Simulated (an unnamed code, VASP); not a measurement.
## Ta6F in VASP and in the unnamed code

INCAR

```
  ALGO = Normal
  DIPOL = 0.5 0.5 0.334
  EDIFF = 1E-6
  ENCUT = 520
  GGA = CA
  IDIPOL = 3
  ISIF = 2
  ISMEAR = 0
  ISPIN = 2
  LASPH = T
  LCHARG = F
  LDIPOL = T
  LMAXMIX = 4
  LORBIT = 11
  LREAL = F
  LWAVE = F
  MAGMOM = 0 0 0 0 0 0 1
  NBANDS = 50
  NELM = 150
  PREC = Accurate
  SIGMA = 0.1
```

KPOINTS

```
k-points
0
Gamma
  6 6 1
```

POSCAR

```
Ta6F
1.0
    4.6002247516      0.0000000000      0.0000000000
   -2.3001123758      3.9839114980      0.0000000000
    0.0000000000      0.0000000000     21.4017722141
Ta F
6 1
Direct
    0.6666666667      0.3333333333      0.1869004099
    0.3333333333      0.6666666667      0.2307760729
    0.0000000000      0.0000000000      0.2746517360
    0.6666666667      0.3333333333      0.3157775353
    0.3333333333      0.6666666667      0.3543568624
    0.0000000000      0.0000000000      0.3925736677
    0.0000000000      0.0000000000      0.5808758307
```

Input for the unnamed code:

```yaml
crystal:
  lattice:
    - [4.6002247516, 0.0, 0.0]
    - [-2.3001123758, 3.983911498, 0.0]
    - [0.0, 0.0, 21.4017722141]
  atoms:
    - { symbol: Ta, position: [0.6666666667, 0.3333333333, 0.1869004099] }
    - { symbol: Ta, position: [0.3333333333, 0.6666666667, 0.2307760729] }
    - { symbol: Ta, position: [0.0, 0.0, 0.274651736] }
    - { symbol: Ta, position: [0.6666666667, 0.3333333333, 0.3157775353] }
    - { symbol: Ta, position: [0.3333333333, 0.6666666667, 0.3543568624] }
    - { symbol: Ta, position: [0.0, 0.0, 0.3925736677] }
    - { symbol: F, position: [0.0, 0.0, 0.5808758307], spin: 1.0 }
basis:
  ecutwfc: 420
kpoints:
  mp_grid: { grid: [6, 6, 1] }
hamiltonian:
  xc: lda
  pseudopotentials: { kind: paw, paw: { folder: soft_1 } }
scf:
  occupations: { method: gaussian, width: 0.1 }
output:
  forces: true
  eigenvalues: true
  populations: true
magnetization:
  spin_polarized: true
efield:
  axis: 3
  dipole_correction: true
  ramp_width: 0.04
```

Alike in both runs: task single point; functional LDA; k mesh 6 × 6 × 1; occupations gaussian, width 0.1 eV; collinear spin.

|  | VASP | unnamed code |
| --- | --- | --- |
| version | VASP 6.6.1 | unnamed code |
| potentials or method | VASP PAW LDA potentials, release 64 (Ta_pv, F), cutoff 520 eV | scalar-relativistic, plane waves, PAW |
| valence electrons in the cell | 73 | 85 |

VASP gave:

- gap on the k mesh at the Fermi level (eV): none
- rms of the force components (eV/Å): 0.735
- net moment per atom (μB): 0.10
- size of the moment on the site where the two differ most (μB): 0.60

Task: Estimate the unnamed code's values.

Result: gap on the k mesh at the Fermi level (eV): none; rms of the force components (eV/Å): 0.728; net moment per atom (μB): 0.10; size of the moment on the site where the two differ most (μB): 0.71.

LDA's correlation is that of Perdew and Zunger in VASP and of Perdew and Wang (1992) in the unnamed code. Site moments also hang on the region over which each program counts them. Atom by atom the forces differ by 0.027 eV/Å (rms over components). A gap of «none» marks a metal or a gap that the smearing closes. VASP's potentials hold 73 valence electrons a cell and the unnamed code's 85, so a difference there can come from the potentials and not from the codes.

Neither program's run includes spin-orbit coupling.

Time and hardware:

- unnamed code: 87 s of wall time on 2 threads of an Arm Neoverse N1, started by `dft run input.yaml --threads 2 --pin off --max-ram 6144MiB --backend cpu --events-out ev --progress --plain --runs-dir out`.

Each time is that of a single run on a host shared with other jobs, which can slow it. A time includes anything else that the run computed. The unnamed code was a development build.
